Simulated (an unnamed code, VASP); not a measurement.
Two plane-wave programs on YHf2Ge3

```
CELL_PARAMETERS angstrom
5.83553 0.00000 0.00000
-2.91776 5.05371 0.00000
0.00000 0.00000 4.35885
ATOMIC_POSITIONS crystal
Y 0.00000 0.00000 0.00000
Hf 0.33333 0.66667 0.00000
Hf 0.66667 0.33333 0.00000
Ge 0.50000 0.00000 0.50000
Ge 0.50000 0.50000 0.50000
Ge 0.00000 0.50000 0.50000
```

Change from the starting cell: species swapped into the TbB2Ru3 type (P6/mmm, No. 191).

Alike in both runs: functional PBE; k mesh 6 × 6 × 4; occupations gaussian, width 0.1 eV; no spin polarisation.

The unnamed code relaxed the structure, and its values are those at the end. VASP's run is a single point on that final structure, the one shown.

|  | VASP | unnamed code |
| --- | --- | --- |
| version | VASP 6.6.1 | unnamed code |
| potentials or method | VASP PAW PBE potentials, release 64 (Y_sv, Hf_pv, Ge_d) | scalar-relativistic, plane waves, PAW |
| plane-wave cutoff (eV) | 520 | 420 |
| valence electrons in the cell | 73 | 105 |

The unnamed code gave:

| Property | Result |
| --- | --- |
| gap on the k mesh at the Fermi level (eV) | none |
| pressure (GPa) | 0.2 |

Task: Which values does VASP return?

Result: gap on the k mesh at the Fermi level (eV): none; pressure (GPa): 0.1.

A gap of «none» marks a metal or a gap that the smearing closes. VASP's potentials hold 73 valence electrons a cell and the unnamed code's 105, so a difference there can come from the potentials and not from the codes.

The k mesh is coarse, so the values compare programs but aren't converged. Neither program's run includes spin-orbit coupling.

Time and hardware:

- unnamed code: 22 s of wall time on 1 thread of an Intel Xeon 6975P-C (Granite Rapids), started by `dft run input.yaml --threads 1 --pin off --max-ram 2560MiB --backend cpu --events-out ev --progress --plain --runs-dir out`.

Each time is that of a single run on a shared host, so it is rough. The unnamed code's time covers its whole relaxation, of 4 steps. The unnamed code was a development build.
